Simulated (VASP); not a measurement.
# SiGe3Pt (Pmm2) in VASP: single point with PBE

Aim: the single point of SiGe3Pt with PBE.

Program: VASP 6.6.1. These are calculated values, not measurements. Logs are shortened: lines on timing, memory, paths and dates and some standing lists are left out, and cuts for length are marked.

### Step 1. The cell of the first run

The typed cell holds 5 atoms: a = 4.137 Å, b = 5.886 Å, c = 4.587 Å, α = 90.00°, β = 90.00°, γ = 90.00°.

The cell was generated, and may not be a known phase.

### Step 2. Single point, PBE

INCAR reads:

```
ALGO = Normal ; EDIFF = 1E-6
ENCUT = 500 ; GGA = PE
GGA_COMPAT = False ; ISIF = 2
ISMEAR = 0 ; LASPH = True
LCHARG = False ; LREAL = False
LWAVE = False ; NBANDS = 36
NELM = 120 ; PREC = Accurate
SIGMA = 0.2
```

KPOINTS reads:

```
k-points
0
Gamma
  4 3 3
```

POSCAR reads:

```
SiGe3Pt
1.0
    4.1369858475      0.0000000000      0.0000000000
    0.0000000000      5.8856461582      0.0000000000
    0.0000000000      0.0000000000      4.5873540476
Si Ge Pt
1 3 1
Direct
    0.0000000000      0.0000000000      0.6944927716
    0.5000000000      0.7448615610      0.1946589648
    0.5000000000      0.2551384390      0.1946589648
    0.5000000000      0.5000000000      0.6945631794
    0.0000000000      0.0000000000      0.1945224994
```

Potentials or basis: VASP PAW PBE potentials, release 64 (Si, Ge_d, Pt).

Command:

```sh
cat potpaw_PBE.64/Si/POTCAR potpaw_PBE.64/Ge_d/POTCAR potpaw_PBE.64/Pt/POTCAR > POTCAR
mpirun -np 1 vasp_std > vasp.out
```

OUTCAR:

```text
EDIFF = 1E-6
   ENCUT = 500
   GGA = PE
   ISIF = 2
   ISMEAR = 0
   LASPH = True
   LREAL = False
   NELM = 120
   PREC = Accurate

 ion  position               nearest neighbor table
   1  0.000  0.000  0.694-   5 2.29   5 2.29
   2  0.500  0.745  0.195-   5 2.56   5 2.56   4 2.71   4 2.71   3 2.88
   3  0.500  0.255  0.195-   5 2.56   5 2.56   4 2.71   4 2.71   2 2.88
   4  0.500  0.500  0.695-   2 2.71   3 2.71   2 2.71   3 2.71
   5  0.000  0.000  0.195-   1 2.29   1 2.29   3 2.56   2 2.56   2 2.56   3 2.56

  LATTYP: Found a simple orthorhombic cell.
 ALAT       =     4.1369858475
 B/A-ratio  =     1.1088638484
 C/A-ratio  =     1.4226894592

  Lattice vectors:

 A1 = (  -4.1369858475,   0.0000000000,   0.0000000000)
 A2 = (   0.0000000000,   0.0000000000,   4.5873540476)
 A3 = (   0.0000000000,   5.8856461582,   0.0000000000)

Analysis of symmetry for initial positions (statically):
=====================================================================
 Subroutine PRICEL returns:
 Original cell was already a primitive cell.

 Routine SETGRP: Setting up the symmetry group for a
 simple orthorhombic supercell.

 Subroutine GETGRP returns: Found  4 space group operations
 (whereof  4 operations were pure point group operations)
 out of a pool of  8 trial point group operations.

The static configuration has the point symmetry C_2v.

Analysis of symmetry for dynamics (positions and initial velocities):
=====================================================================
 Subroutine PRICEL returns:
 Original cell was already a primitive cell.

 Routine SETGRP: Setting up the symmetry group for a
 simple orthorhombic supercell.

 Subroutine GETGRP returns: Found  4 space group operations
 (whereof  4 operations were pure point group operations)
 out of a pool of  8 trial point group operations.

The dynamic configuration has the point symmetry C_2v.

 Subroutine INISYM returns: Found  4 space group operations
 (whereof  4 operations are pure point group operations),
 and found     1 'primitive' translations

----------------------------------------------------------------------------------------

                                     Primitive cell

  volume of cell :     111.6967

  direct lattice vectors                    reciprocal lattice vectors
     4.136985848  0.000000000  0.000000000     0.241721881  0.000000000  0.000000000
     0.000000000  5.885646158  0.000000000     0.000000000  0.169904879  0.000000000
     0.000000000  0.000000000  4.587354048     0.000000000  0.000000000  0.217990587

  length of vectors
     4.136985848  5.885646158  4.587354048     0.241721881  0.169904879  0.217990587

  position of ions in fractional coordinates (direct lattice)
     0.000000000  0.000000000  0.694492772
     0.500000000  0.744861561  0.194658965
     0.500000000  0.255138439  0.194658965
     0.500000000  0.500000000  0.694563179
     0.000000000  0.000000000  0.194522499

  ion indices of the primitive-cell ions
   primitive index   ion index
                 1           1
                 2           2
                 3           3
                 4           4
                 5           5

----------------------------------------------------------------------------------------

 KPOINTS: k-points

Automatic generation of k-mesh.
 Grid dimensions read from file:
 generate k-points for:    4    3    3

 Generating k-lattice:

  Cartesian coordinates                     Fractional coordinates (reciprocal lattice)
     0.060430470  0.000000000  0.000000000     0.250000000  0.000000000  0.000000000
     0.000000000  0.056634960  0.000000000     0.000000000  0.333333333  0.000000000
     0.000000000  0.000000000  0.072663529     0.000000000  0.000000000  0.333333333

  Length of vectors
     0.060430470  0.056634960  0.072663529

  Shift w.r.t. Gamma in fractional coordinates (k-lattice)
     0.000000000  0.000000000  0.000000000

 Subroutine IBZKPT returns following result:
 ===========================================

 Found     12 irreducible k-points:

 Following reciprocal coordinates:
            Coordinates               Weight
  0.000000  0.000000  0.000000      1.000000
  0.250000  0.000000  0.000000      2.000000
  0.500000  0.000000  0.000000      1.000000
  0.000000  0.333333  0.000000      2.000000
  0.250000  0.333333  0.000000      4.000000
  0.500000  0.333333  0.000000      2.000000
  0.000000  0.000000  0.333333      2.000000
  0.250000  0.000000  0.333333      4.000000
  0.500000  0.000000  0.333333      2.000000
  0.000000  0.333333  0.333333      4.000000
  0.250000  0.333333  0.333333      8.000000
  0.500000  0.333333  0.333333      4.000000
   k-points           NKPTS =     12   k-points in BZ     NKDIM =     12   number of bands    NBANDS=     36
   number of dos      NEDOS =    301   number of ions     NIONS =      5
   total plane-waves  NPLWV =  51840
   dimension x,y,z NGX =    30 NGY =   48 NGZ =   36
   dimension x,y,z NGXF=    60 NGYF=   96 NGZF=   72
   ions per type =               1   3   1
   NGX,Y,Z   is equivalent  to a cutoff of  12.06, 13.56, 13.05 a.u.
   NGXF,Y,Z  is equivalent  to a cutoff of  24.11, 27.12, 26.09 a.u.
 SYSTEM =  unknown system
   PREC   = accura    normal or accurate (medium, high low for compatibility)
   ISTART =      0    job   : 0-new  1-cont  2-samecut
   ICHARG =      2    charge: 1-file 2-atom 10-const
   ISPIN  =      1    spin polarized calculation?
   LNONCOLLINEAR =      F non collinear calculations
   LSORBIT =      F    spin-orbit coupling
   LASPH  =      T    aspherical Exc in radial PAW
   ENCUT  =  500.0 eV  36.75 Ry    6.06 a.u.   7.54 10.73  8.36*2*pi/ulx,y,z
   NELM   =    120;   NELMIN=  2; NELMDL= -5     # of ELM steps
   EDIFF  = 0.1E-05   stopping-criterion for ELM
   LREAL  =      F    real-space projection
   EDIFFG = 0.1E-04   stopping-criterion for IOM
   NSW    =      0    number of steps for IOM
   IBRION =     -1    ionic relax: 0-MD 1-quasi-New 2-CG
   NFREE  =      0    steps in history (QN), initial steepest desc. (CG)
   ISIF   =      2    stress and relaxation
   ISYM   =      2    0-nonsym 1-usesym 2-fastsym
   POTIM  = 0.5000    time-step for ionic-motion
   TEBEG  =    0.0;   TEEND  =   0.0 temperature during run
   PSTRESS=    0.0 pullay stress
   NELECT =      56.0000    total number of electrons
   NUPDOWN=      -1.0000    fix difference up-down
   EMIN   =  10.00;   EMAX   =-10.00  energy-range for DOS
   EFERMI =   0.00;   METHOD = LEGACY
   ISMEAR =     0;   SIGMA  =   0.20  broadening in eV -4-tet -1-fermi 0-gaus
   EFERMI_NEDOS =   21; number of points for ismear=-14 and -15
   IALGO  =     38    algorithm
   IMIX   =      4    mixing-type and parameters
     AMIX     =   0.40;   BMIX     =  1.00
     AMIX_MAG =   1.60;   BMIX_MAG =  1.00
  volume/ion in A,a.u.               =      22.34       150.75
  Fermi-wavevector in a.u.,A,eV,Ry     =   1.300541  2.457666 23.012985  1.691407
  Thomas-Fermi vector in A             =   2.431733
   LORBIT       =      0    0 simple, 1 ext, 2 COOP (PROOUT), +10 PAW based schemes
   GGA     = PE    functional components
   LHFCALC =     F    Hartree Fock is set to
   AEXX    =    0.0000 exact exchange contribution
   IVDW    =     0    specifies the selected vdW correction
   LEPSILON=     F    determine dielectric tensor
   LRPA    =     F    only Hartree local field effects (RPA)
 non-spin polarized calculation
 Gauss-broadening in eV      SIGMA  =   0.20
  energy-cutoff  :      500.00
  volume of cell :      111.70
 maximum number of plane-waves:      2871
   NGX = 15   NGY = 21   NGZ = 17

 number of electron      56.0000021 magnetization

 Free energy of the ion-electron system (eV)
  ---------------------------------------------------
  ext. energy  EPLUGINS =         0.00000000
  ---------------------------------------------------
  free energy    TOTEN  =       -24.35279221 eV

  energy without entropy =      -24.31614147  energy(sigma->0) =      -24.33446684

 E-fermi :   5.1407     XC(G=0): -10.0986

 val. band max:        5.0794708242   @ k =   0.2500   0.0000   0.0000
 cond. band min:       5.4255862005   @ k =   0.2500   0.0000   0.3333
 fundamental gap:      0.3461153763
 Fermi energy:         5.1406704229

 k-point     1 :       0.0000    0.0000    0.0000
  band No.  band energies     occupation
      1     -19.4295      2.00000
      2     -19.4108      2.00000
      3     -19.4108      2.00000
      4     -19.3899      2.00000
      5     -19.3882      2.00000
      6     -19.3506      2.00000
[... 28 lines left out ...]
     35       9.8541      0.00000
     36      11.0583      0.00000

 k-point     2 :       0.2500    0.0000    0.0000
  band No.  band energies     occupation
      1     -19.4281      2.00000
      2     -19.4107      2.00000
      3     -19.4095      2.00000
      4     -19.3902      2.00000
      5     -19.3886      2.00000
      6     -19.3515      2.00000
[... 28 lines left out ...]
     35      10.6615      0.00000
     36      10.8401      0.00000

 k-point     3 :       0.5000    0.0000    0.0000
  band No.  band energies     occupation
      1     -19.4266      2.00000
      2     -19.4106      2.00000
      3     -19.4083      2.00000
      4     -19.3905      2.00000
      5     -19.3891      2.00000
      6     -19.3522      2.00000
[... 28 lines left out ...]
     35      10.5371      0.00000
     36      11.4761      0.00000

 k-point     4 :       0.0000    0.3333    0.0000
  band No.  band energies     occupation
      1     -19.4229      2.00000
      2     -19.4184      2.00000
      3     -19.3932      2.00000
      4     -19.3877      2.00000
      5     -19.3782      2.00000
      6     -19.3599      2.00000
[... 28 lines left out ...]
     35       9.8313      0.00000
     36      10.7233      0.00000

 k-point     5 :       0.2500    0.3333    0.0000
  band No.  band energies     occupation
      1     -19.4221      2.00000
      2     -19.4185      2.00000
      3     -19.3924      2.00000
      4     -19.3883      2.00000
      5     -19.3782      2.00000
      6     -19.3594      2.00000
[... 28 lines left out ...]
     35      10.1945      0.00000
     36      11.3765      0.00000

 k-point     6 :       0.5000    0.3333    0.0000
  band No.  band energies     occupation
      1     -19.4213      2.00000
      2     -19.4187      2.00000
      3     -19.3916      2.00000
      4     -19.3889      2.00000
      5     -19.3782      2.00000
      6     -19.3584      2.00000
[... 28 lines left out ...]
     35       9.8226      0.00000
     36      11.5801      0.00000

 k-point     7 :       0.0000    0.0000    0.3333
  band No.  band energies     occupation
      1     -19.4579      2.00000
      2     -19.4168      2.00000
      3     -19.4139      2.00000
      4     -19.3853      2.00000
      5     -19.3547      2.00000
      6     -19.3520      2.00000
[... 28 lines left out ...]
     35      10.5322      0.00000
     36      11.3229      0.00000

 k-point     8 :       0.2500    0.0000    0.3333
  band No.  band energies     occupation
      1     -19.4575      2.00000
      2     -19.4158      2.00000
      3     -19.4143      2.00000
      4     -19.3867      2.00000
      5     -19.3554      2.00000
      6     -19.3507      2.00000
[... 28 lines left out ...]
     35      11.2611      0.00000
     36      12.1419      0.00000

 k-point     9 :       0.5000    0.0000    0.3333
  band No.  band energies     occupation
      1     -19.4572      2.00000
      2     -19.4147      2.00000
      3     -19.4146      2.00000
      4     -19.3884      2.00000
      5     -19.3560      2.00000
      6     -19.3501      2.00000
[... 28 lines left out ...]
     35      11.7772      0.00000
     36      11.9515      0.00000

 k-point    10 :       0.0000    0.3333    0.3333
  band No.  band energies     occupation
      1     -19.4527      2.00000
      2     -19.4223      2.00000
      3     -19.3907      2.00000
      4     -19.3841      2.00000
      5     -19.3627      2.00000
      6     -19.3555      2.00000
[... 28 lines left out ...]
     35       9.9106      0.00000
     36      10.6952      0.00000

 k-point    11 :       0.2500    0.3333    0.3333
  band No.  band energies     occupation
      1     -19.4523      2.00000
      2     -19.4215      2.00000
      3     -19.3906      2.00000
      4     -19.3846      2.00000
      5     -19.3627      2.00000
      6     -19.3560      2.00000
[... 28 lines left out ...]
     35      10.7958      0.00000
     36      11.1369      0.00000

 k-point    12 :       0.5000    0.3333    0.3333
  band No.  band energies     occupation
      1     -19.4518      2.00000
      2     -19.4207      2.00000
      3     -19.3905      2.00000
      4     -19.3851      2.00000
      5     -19.3627      2.00000
      6     -19.3565      2.00000
[... 28 lines left out ...]
     35      10.6573      0.00000
     36      11.2272      0.00000

------------------------ aborting loop because EDIFF is reached ----------------------------------------

  FORCE on cell =-STRESS in cart. coord.  units (eV):
  Direction    XX          YY          ZZ          XY          YZ          ZX
  --------------------------------------------------------------------------------------
  -------------------------------------------------------------------------------------
  Total       -0.1032327     -0.1381616     -0.3278889      0.0000000      0.0000000      0.0000000
  in kB       -1.4807692     -1.9817896     -4.7032363      0.0000000      0.0000000      0.0000000
  external PRESSURE =      -2.7219317 kB  Pullay stress =       0.0000000 kB

 VOLUME and BASIS-vectors are now :
 -----------------------------------------------------------------------------
  energy-cutoff  :      500.00
  volume of cell :      111.70
      direct lattice vectors                 reciprocal lattice vectors
     4.136985848  0.000000000  0.000000000     0.241721881  0.000000000  0.000000000
     0.000000000  5.885646158  0.000000000     0.000000000  0.169904879  0.000000000
     0.000000000  0.000000000  4.587354048     0.000000000  0.000000000  0.217990587

 POSITION                                       TOTAL-FORCE (eV/Angst)
 -----------------------------------------------------------------------------------
      0.00000      0.00000      3.18588        -0.000000      0.000000      0.002522
      2.06849      4.38399      0.89297         0.000000     -0.003611     -0.000632
      2.06849      1.50165      0.89297         0.000000      0.003611     -0.000632
      2.06849      2.94282      3.18621        -0.000000      0.000000      0.001215
      0.00000      0.00000      0.89234        -0.000000      0.000000     -0.002473
 -----------------------------------------------------------------------------------
    total drift:                                0.000000      0.000000     -0.000027

  FREE ENERGIE OF THE ION-ELECTRON SYSTEM (eV)
  ---------------------------------------------------
  free  energy   TOTEN  =       -24.3527922091 eV

  energy  without entropy=      -24.3161414656  energy(sigma->0) =      -24.33446684
```

Run time: 48 s. Hardware: 1 thread of Intel Xeon (Emerald Rapids), shared host; peak memory 0.24 GiB.

Results:

- Free energy: -24.3528 eV
- Pressure: -0.3 GPa
- Largest force: 0.004 eV/Å
- Band gap on the k mesh: zero (bands 28 and 29 overlap by 1.80 eV)

Forces in eV/Å, atoms in the order of the input:
```
Si   0.000  0.000  0.003
Ge   0.000 -0.004 -0.001
Ge   0.000  0.004 -0.001
Ge   0.000  0.000  0.001
Pt   0.000  0.000 -0.002
```

Caveat: the k points lie up to 0.46 Å⁻¹ apart, too coarse for converged energies and pressures of a metal; spin-orbit coupling is left out, which moves the levels of the heavy elements.

The gap in the log of VASP goes by the Fermi energy; the results here count the filled bands.